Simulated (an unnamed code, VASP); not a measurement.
## Al3GaN4: VASP beside the unnamed code

POSCAR

```
Al3GaN4
1.0
    4.2251878009      0.0000000000      0.0000000000
    0.0000000000      4.2251878009      0.0000000000
    0.0000000000      0.0000000000      4.2251878009
Al Ga N
3 1 4
Direct
    0.5000000000      0.5000000000      0.0000000000
    0.5000000000      0.0000000000      0.5000000000
    0.0000000000      0.5000000000      0.5000000000
    0.0000000000      0.0000000000      0.0000000000
    0.7444581602      0.7444581602      0.2555418398
    0.7444581602      0.2555418398      0.7444581602
    0.2555418398      0.7444581602      0.7444581602
    0.2555418398      0.2555418398      0.2555418398
```

File INCAR.step1:

```
ALGO     = Normal         # electronic algorithm
EDIFF    = 1E-4           # SCF threshold, eV
ENCUT    = 520            # plane-wave cutoff, eV
GGA      = PE             # functional
ISMEAR   = 0              # smearing method
LASPH    = True           # aspherical terms in the spheres
LCHARG   = False          # write CHGCAR
LREAL    = False          # projectors in reciprocal space
LWAVE    = True           # write WAVECAR
NBANDS   = 31             # bands
NELM     = 100            # most SCF steps
PREC     = Accurate       # precision mode
SIGMA    = 0.05           # smearing width, eV
```

Contents of INCAR.step2:

```
ALGO     = Normal         # electronic algorithm
EDIFF    = 1E-6           # SCF threshold, eV
ENCUT    = 520            # plane-wave cutoff, eV
ISIF     = 2              # what is computed and relaxed
ISMEAR   = 0              # smearing method
ISTART   = 1            
LASPH    = True           # aspherical terms in the spheres
LCHARG   = False          # write CHGCAR
LMIXTAU  = True         
LREAL    = False          # projectors in reciprocal space
LWAVE    = False          # write WAVECAR
METAGGA  = R2SCAN         # meta-GGA
NBANDS   = 31             # bands
NELM     = 100            # most SCF steps
PREC     = Accurate       # precision mode
SIGMA    = 0.05           # smearing width, eV
```

The input KPOINTS:

```
k-points
0
Gamma
  6 6 6
```

Input for the unnamed code:

```yaml
crystal:
  lattice:
    - [4.2251878009, 0.0, 0.0]
    - [0.0, 4.2251878009, 0.0]
    - [0.0, 0.0, 4.2251878009]
  atoms:
    - { symbol: Al, position: [0.5, 0.5, 0.0] }
    - { symbol: Al, position: [0.5, 0.0, 0.5] }
    - { symbol: Al, position: [0.0, 0.5, 0.5] }
    - { symbol: Ga, position: [0.0, 0.0, 0.0] }
    - { symbol: "N", position: [0.7444581602, 0.7444581602, 0.2555418398] }
    - { symbol: "N", position: [0.7444581602, 0.2555418398, 0.7444581602] }
    - { symbol: "N", position: [0.2555418398, 0.7444581602, 0.7444581602] }
    - { symbol: "N", position: [0.2555418398, 0.2555418398, 0.2555418398] }
basis:
  ecutwfc: 500
kpoints:
  mp_grid: { grid: [6, 6, 6] }
hamiltonian:
  xc: r2scan
scf:
  occupations: { method: gaussian, width: 0.05 }
output:
  forces: true
  stress: true
  eigenvalues: true
```

Change from the starting cell: strain -0.040 along x and y, -0.040 along z, atoms carried along.

Alike in both runs: task single point; functional r2SCAN; k mesh 6 × 6 × 6; occupations gaussian, width 0.05 eV; no spin polarisation.

```csv
,VASP,unnamed code
version,VASP 6.6.1,unnamed code
potentials or method,"VASP PAW PBE potentials, release 64 (Al, Ga_d, N)","scalar-relativistic, plane waves, PAW"
plane-wave cutoff (eV),520,500
valence electrons in the cell,42,42
```

```tsv
	VASP	unnamed code	unnamed code less VASP
gap on the k mesh at the Fermi level (eV)	4.11	4.12	+0.009
least direct gap on the mesh (eV)	4.12	4.12	+0.008
pressure (GPa)	32.5	32.2	-0.26
rms of the force components (eV/Å)	0.057	0.022	-0.0343
```

VASP's potentials were made for PBE, not for r2SCAN. Atom by atom the forces differ by 0.034 eV/Å (rms over components). Both programs put the cell under a high pressure, so it lies far from rest at this level.

Time and hardware:

|  | VASP | unnamed code |
| --- | --- | --- |
| wall time | not given | 5.6 s |
| run on | 1 core | 2 threads |
| processor | Intel Xeon Platinum 8488C (Sapphire Rapids) | Arm Neoverse V1 |
| launch command | `mpirun -np 1 vasp_std > vasp.out` | `dft run input.yaml --threads 2 --pin off --max-ram 5120MiB --backend cpu --events-out ev --progress --plain --runs-dir out` |

Each time is that of a single run on a shared host, so it is rough. A time includes anything else that the run computed. The unnamed code was a development build. These times show the scale of the cost.
